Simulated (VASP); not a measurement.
# ZnS in VASP: single point with r2SCAN

Aim: the single point of ZnS with r2SCAN.

Program: VASP 6.6.1. These are calculated values, not measurements. Logs are shortened: lines on timing, memory, paths and dates and some standing lists are left out, and cuts for length are marked.

## (1) The cell of the first run

The typed cell holds 8 atoms: a = 3.809 Å, b = 3.809 Å, c = 13.220 Å, α = 73.25°, β = 73.25°, γ = 60.00°.

## (2) Single point, r2SCAN (the part above a cut slid along it)

Input file POSCAR:

```
ZnS
1.0
   -3.8087369231      0.0000000000      0.0000000000
   -1.9043684615     -3.2984629317      0.0000000000
   -3.8089273599     -2.1990852366     12.4664651483
Zn S
4 4
Direct
    0.5624685295      0.5624685295      0.6562643926
   -0.1041814705     -0.1041814705      0.1562643926
   -0.2708439521     -0.2708439521      0.9062206171
    0.3958393812      0.3958393812      0.4062206171
   -0.5622855421      0.4377144579      0.8433861439
   -0.2289355421     -0.2289355421      0.3433861439
    0.2708443114      0.2708443114      0.0937288464
    0.2708276448      0.2708276448      0.5937288464
```

Input file INCAR.step1:

```
PREC = Accurate
ENCUT = 520
ISMEAR = 0
SIGMA = 0.05
LREAL = F
LASPH = T
NELM = 100
NBANDS = 46
GGA = PE
ALGO = Normal
EDIFF = 1E-4
LWAVE = T
LCHARG = F
```

Input file INCAR.step2:

```
PREC = Accurate
ENCUT = 520
EDIFF = 1E-6
ISMEAR = 0
SIGMA = 0.05
LREAL = F
LASPH = T
NELM = 100
ALGO = Normal
ISIF = 2
LWAVE = F
LCHARG = T
METAGGA = R2SCAN
LMIXTAU = T
LELF = T
LVHAR = T
NBANDS = 46
ISTART = 1
```

Input file KPOINTS:

```
regular mesh
0
Gamma
  7 7 2
```

Potentials or basis: VASP PAW PBE potentials, release 64 (Zn, S).

Launch:

```bash
> cat potpaw_PBE.64/Zn/POTCAR potpaw_PBE.64/S/POTCAR > POTCAR
> cp INCAR.step1 INCAR
> mpirun -np 1 vasp_std > vasp.out
> cp INCAR.step2 INCAR
> mpirun -np 1 vasp_std > vasp.out
```

OUTCAR:

```text
PREC = Accurate
   ENCUT = 520
   EDIFF = 1E-6
   ISMEAR = 0
   LREAL = F
   LASPH = T
   NELM = 100
   ISIF = 2
   METAGGA = R2SCAN
   ISTART = 1

 ion  position               nearest neighbor table
   1  0.562  0.562  0.656-   5 2.33   8 2.33   8 2.33   8 2.33
   2  0.896  0.896  0.156-   6 2.33   7 2.33   7 2.33   7 2.33
   3  0.729  0.729  0.906-   5 2.33   5 2.33   5 2.33
   4  0.396  0.396  0.406-   6 2.33   6 2.33   6 2.33   8 2.34
   5  0.438  0.438  0.843-   1 2.33   3 2.33   3 2.33   3 2.33
   6  0.771  0.771  0.343-   2 2.33   4 2.33   4 2.33   4 2.33
   7  0.271  0.271  0.094-   2 2.33   2 2.33   2 2.33
   8  0.271  0.271  0.594-   1 2.33   1 2.33   1 2.33   4 2.34

  LATTYP: Found a base centered monoclinic cell.
 ALAT       =     6.5969258634
 B/A-ratio  =     0.5773502692
 C/A-ratio  =     1.9189061197
 COS(beta)  =    -0.1736927078

  Lattice vectors:

 A1 = (  -3.8087369231,   0.0000000000,   0.0000000000)
 A2 = (  -1.9043684615,  -3.2984629317,   0.0000000000)
 A3 = (   1.9041780247,   1.0993776951,  12.4664651483)

Analysis of symmetry for initial positions (statically):
=====================================================================
 Subroutine PRICEL returns:
 Original cell was already a primitive cell.

 Routine SETGRP: Setting up the symmetry group for a
 base centered monoclinic supercell.

 Subroutine GETGRP returns: Found  2 space group operations
 (whereof  2 operations were pure point group operations)
 out of a pool of  4 trial point group operations.

The static configuration has the point symmetry C_1h.

Analysis of symmetry for dynamics (positions and initial velocities):
=====================================================================
 Subroutine PRICEL returns:
 Original cell was already a primitive cell.

 Routine SETGRP: Setting up the symmetry group for a
 base centered monoclinic supercell.

 Subroutine GETGRP returns: Found  2 space group operations
 (whereof  2 operations were pure point group operations)
 out of a pool of  4 trial point group operations.

The dynamic configuration has the point symmetry C_1h.

 Subroutine INISYM returns: Found  2 space group operations
 (whereof  2 operations are pure point group operations),
 and found     1 'primitive' translations

----------------------------------------------------------------------------------------

                                     Primitive cell

  volume of cell :     156.6159

  direct lattice vectors                    reciprocal lattice vectors
    -3.808736923  0.000000000  0.000000000    -0.262554233  0.151585757 -0.053479474
    -1.904368462 -3.298462932  0.000000000     0.000000000 -0.303171514 -0.053479474
    -3.808927360 -2.199085237 12.466465148     0.000000000  0.000000000  0.080215200

  length of vectors
     3.808736923  3.808736923 13.219555847     0.307852271  0.307852271  0.080215200

  position of ions in fractional coordinates (direct lattice)
     0.562468530  0.562468530  0.656264393
     0.895818529  0.895818529  0.156264393
     0.729156048  0.729156048  0.906220617
     0.395839381  0.395839381  0.406220617
     0.437714458  0.437714458  0.843386144
     0.771064458  0.771064458  0.343386144
     0.270844311  0.270844311  0.093728846
     0.270827645  0.270827645  0.593728846

  ion indices of the primitive-cell ions
   primitive index   ion index
                 1           1
                 2           2
                 3           3
                 4           4
                 5           5
                 6           6
                 7           7
                 8           8

----------------------------------------------------------------------------------------

 KPOINTS: regular mesh
[... 22 lines left out ...]
|           W    W  A    A  R    R  N N  N  II  N N  N  G       !!!           |
|           W WW W  AAAAAA  RRRRR   N  N N  II  N  N N  G  GGG   !            |
|           WW  WW  A    A  R   R   N   NN  II  N   NN  G    G                |
|           W    W  A    A  R    R  N    N  II  N    N   GGGG   !!!           |
|                                                                             |
|     Your reciprocal lattice and k-lattice belong to different lattice       |
|     classes:                                                                |
|                                                                             |
|        The reciprocal lattice is rhombohedral (trigonal),                   |
|        whereas your k-lattice is base-centered monoclinic.                  |
|                                                                             |
|     Results are often still useful ...                                      |
|                                                                             |
 -----------------------------------------------------------------------------

 WARNING: IBZKPT: internal override: KBLOWUP is changed to .FALSE.
      ... skipping the blow-up phase ...

 Subroutine IBZKPT returns following result:
 ===========================================

 Found     32 irreducible k-points:

 Following reciprocal coordinates:
            Coordinates               Weight
  0.000000  0.000000  0.000000      1.000000
  0.142857 -0.000000 -0.000000      4.000000
  0.285714  0.000000  0.000000      4.000000
  0.428571 -0.000000 -0.000000      4.000000
  0.142857  0.142857 -0.000000      2.000000
  0.285714  0.142857 -0.000000      4.000000
[... 16 lines left out ...]
  0.428571  0.142857  0.500000      4.000000
 -0.428571  0.142857  0.500000      4.000000
 [... further k-points ...]
   k-points           NKPTS =     32   k-points in BZ     NKDIM =     32   number of bands    NBANDS=     46
   number of dos      NEDOS =    301   number of ions     NIONS =      8
   total plane-waves  NPLWV =  76832
   dimension x,y,z NGX =    28 NGY =   28 NGZ =   98
   dimension x,y,z NGXF=    56 NGYF=   56 NGZF=  196
   ions per type =               4   4
   NGX,Y,Z   is equivalent  to a cutoff of  12.22, 12.22, 12.32 a.u.
   NGXF,Y,Z  is equivalent  to a cutoff of  24.44, 24.44, 24.65 a.u.
 SYSTEM =  unknown system
   PREC   = accura    normal or accurate (medium, high low for compatibility)
   ISTART =      1    job   : 0-new  1-cont  2-samecut
   ICHARG =      0    charge: 1-file 2-atom 10-const
   ISPIN  =      1    spin polarized calculation?
   LNONCOLLINEAR =      F non collinear calculations
   LSORBIT =      F    spin-orbit coupling
   LASPH  =      T    aspherical Exc in radial PAW
   ENCUT  =  520.0 eV  38.22 Ry    6.18 a.u.   7.08  7.08 24.58*2*pi/ulx,y,z
   NELM   =    100;   NELMIN=  2; NELMDL=  0     # of ELM steps
   EDIFF  = 0.1E-05   stopping-criterion for ELM
   LREAL  =      F    real-space projection
   EDIFFG = 0.1E-04   stopping-criterion for IOM
   NSW    =      0    number of steps for IOM
   IBRION =     -1    ionic relax: 0-MD 1-quasi-New 2-CG
   NFREE  =      0    steps in history (QN), initial steepest desc. (CG)
   ISIF   =      2    stress and relaxation
   ISYM   =      2    0-nonsym 1-usesym 2-fastsym
   POTIM  = 0.5000    time-step for ionic-motion
   TEBEG  =    0.0;   TEEND  =   0.0 temperature during run
   PSTRESS=    0.0 pullay stress
   NELECT =      72.0000    total number of electrons
   NUPDOWN=      -1.0000    fix difference up-down
   EMIN   =  10.00;   EMAX   =-10.00  energy-range for DOS
   EFERMI =   0.00;   METHOD = LEGACY
   ISMEAR =     0;   SIGMA  =   0.05  broadening in eV -4-tet -1-fermi 0-gaus
   EFERMI_NEDOS =   21; number of points for ismear=-14 and -15
   IALGO  =     38    algorithm
   IMIX   =      4    mixing-type and parameters
     AMIX     =   0.40;   BMIX     =  1.00
     AMIX_MAG =   1.60;   BMIX_MAG =  1.00
  volume/ion in A,a.u.               =      19.58       132.11
  Fermi-wavevector in a.u.,A,eV,Ry     =   1.263495  2.387660 21.720624  1.596421
  Thomas-Fermi vector in A             =   2.396849
   LORBIT       =      0    0 simple, 1 ext, 2 COOP (PROOUT), +10 PAW based schemes
   METAGGA = R2SCAN    functional components
   LHFCALC =     F    Hartree Fock is set to
   AEXX    =    0.0000 exact exchange contribution
   IVDW    =     0    specifies the selected vdW correction
   LEPSILON=     F    determine dielectric tensor
   LRPA    =     F    only Hartree local field effects (RPA)
 non-spin polarized calculation
 Gauss-broadening in eV      SIGMA  =   0.05
  energy-cutoff  :      520.00
  volume of cell :      156.62
 maximum number of plane-waves:      4244
   NGX = 15   NGY = 15   NGZ = 49

 number of electron      72.0000003 magnetization

 Free energy of the ion-electron system (eV)
  ---------------------------------------------------
  ext. energy  EPLUGINS =         0.00000000
  ---------------------------------------------------
  free energy    TOTEN  =       -74.34585468 eV

  energy without entropy =      -74.34585468  energy(sigma->0) =      -74.34585468

 E-fermi :   2.5001     XC(G=0): -10.3440

 val. band max:        2.2781676185   @ k =   0.0000   0.0000   0.0000
 cond. band min:       3.9254491389   @ k =   0.0000   0.0000   0.0000
 fundamental gap:      1.6472815203
 Fermi energy:         2.5000624779

 k-point     1 :       0.0000    0.0000    0.0000
  band No.  band energies     occupation
      1     -12.0607      2.00000
      2     -11.4243      2.00000
      3     -11.0660      2.00000
      4     -10.4889      2.00000
      5      -5.2547      2.00000
      6      -5.2544      2.00000
[... 1165 lines left out ...]
     45       9.2027      0.00000
     46      10.2152      0.00000

 [... further k-points ...]

------------------------ aborting loop because EDIFF is reached ----------------------------------------

  FORCE on cell =-STRESS in cart. coord.  units (eV):
  Direction    XX          YY          ZZ          XY          YZ          ZX
  --------------------------------------------------------------------------------------
  -------------------------------------------------------------------------------------
  Total       -1.5513595     -1.5619819      2.6990261      0.0091993     -0.0026837     -0.0046494
  in kB      -15.8703721    -15.9790390     27.6109761      0.0941083     -0.0274540     -0.0475634
  external PRESSURE =      -1.4128117 kB  Pullay stress =       0.0000000 kB

 VOLUME and BASIS-vectors are now :
 -----------------------------------------------------------------------------
  energy-cutoff  :      520.00
  volume of cell :      156.62
      direct lattice vectors                 reciprocal lattice vectors
    -3.808736923  0.000000000  0.000000000    -0.262554233  0.151585757 -0.053479474
    -1.904368462 -3.298462932  0.000000000     0.000000000 -0.303171514 -0.053479474
    -3.808927360 -2.199085237 12.466465148     0.000000000  0.000000000  0.080215200

 POSITION                                       TOTAL-FORCE (eV/Angst)
 -----------------------------------------------------------------------------------
     -5.71311     -3.29846      8.18130         0.007571      0.004371     -0.234611
     -5.71311     -3.29846      1.94806        -0.003252     -0.001878      0.144032
     -7.61747     -4.39795     11.29737        -0.005125     -0.002959     -0.064428
     -3.80874     -2.19898      5.06414        -0.002876     -0.001661     -0.238977
     -5.71311     -3.29846     10.51404         0.000289      0.000167     -0.291392
     -5.71311     -3.29846      4.28081         0.001526      0.000881      0.266600
     -1.90437     -1.09949      1.16847         0.001423      0.000822      0.229980
     -3.80874     -2.19898      7.40170         0.000445      0.000257      0.188797
 -----------------------------------------------------------------------------------
    total drift:                               -0.007674     -0.004431     -0.068480

  FREE ENERGIE OF THE ION-ELECTRON SYSTEM (eV)
  ---------------------------------------------------
  free  energy   TOTEN  =       -74.3458546835 eV

  energy  without entropy=      -74.3458546835  energy(sigma->0) =      -74.34585468
```

It took 5.9 min on 1 thread of Intel Xeon 6975P-C (Granite Rapids), shared host; peak memory 0.39 GiB.

What came out:

* Free energy: -74.3459 eV
* Pressure: -0.1 GPa
* Largest force: 0.291 eV/Å
* Band gap on the k mesh: 1.65 eV

Forces in eV/Å, atoms in the order of the input:
```
Zn   0.008  0.004 -0.235
Zn  -0.003 -0.002  0.144
Zn  -0.005 -0.003 -0.064
Zn  -0.003 -0.002 -0.239
S    0.000  0.000 -0.291
S    0.002  0.001  0.267
S    0.001  0.001  0.230
S    0.000  0.000  0.189
```

Stress tensor (GPa, compression positive):
```
-1.59  0.01  0.00
 0.01 -1.60  0.00
 0.00  0.00  2.76
```

Caveat: the cell differs from its parent crystal (the part above a cut slid along it); the PAW data sets were made with another functional, which shifts forces and pressure a little. A k mesh can miss the band edges.
